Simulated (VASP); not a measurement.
A run of VASP 6.6.1 is set up as follows.

File INCAR:

```
PREC = Accurate ; ENCUT = 600
EDIFF = 1E-6 ; ISMEAR = 0
SIGMA = 0.15 ; LREAL = F
LASPH = T ; NELM = 120
ALGO = Normal ; ISIF = 2
LWAVE = F ; LCHARG = F
GGA = PE ; NBANDS = 21
GGA_COMPAT = F
```

The input KPOINTS:

```
regular mesh
0
Gamma
  3 3 3
```

POSCAR

```
Be3Te2Se
1.0
    5.5493672312     -2.6718853635     -0.0042191328
    5.5493672312      2.6718853635     -0.0042191328
   -0.0824418163      0.0000000000      3.9732341221
Be Te Se
3 2 1
Direct
    0.8757749218      0.8757749218      0.4957883434
    0.5000000000      0.5000000000      0.0000000000
    0.1242250782      0.1242250782      0.5042116566
    0.6510114860      0.6510114860      0.5049719609
    0.3489885140      0.3489885140      0.4950280391
    0.0000000000      0.0000000000      0.0000000000
```

Potentials or basis: VASP PAW PBE potentials, release 64 (Be, Te, Se).

Command:

```sh
$ cat potpaw_PBE.64/Be/POTCAR potpaw_PBE.64/Te/POTCAR potpaw_PBE.64/Se/POTCAR > POTCAR
$ mpirun -np 1 vasp_std > vasp.out
```

Estimate the pressure.

0.1 GPa.

Estimate the band gap on the k mesh.

zero (bands 12 and 13 overlap by 0.40 eV).

Forces in eV/Å, atoms in the order of the input:
```
Be  -0.054  0.000  0.003
Be   0.000  0.000  0.000
Be   0.054  0.000 -0.003
Te   0.020  0.000 -0.028
Te  -0.020  0.000  0.028
Se   0.000  0.000  0.000
```

Caveat: the k points lie up to 0.53 Å⁻¹ apart; semilocal functionals underestimate gaps, and a narrow one can read as zero; spin-orbit coupling is left out, which moves the levels of the heavy elements.

Run time: the PBE single point behind this (6 atoms in its input) needed 68 s (wall time) on one MPI rank of Intel Xeon 8481C. The host was shared, so the time is rough.
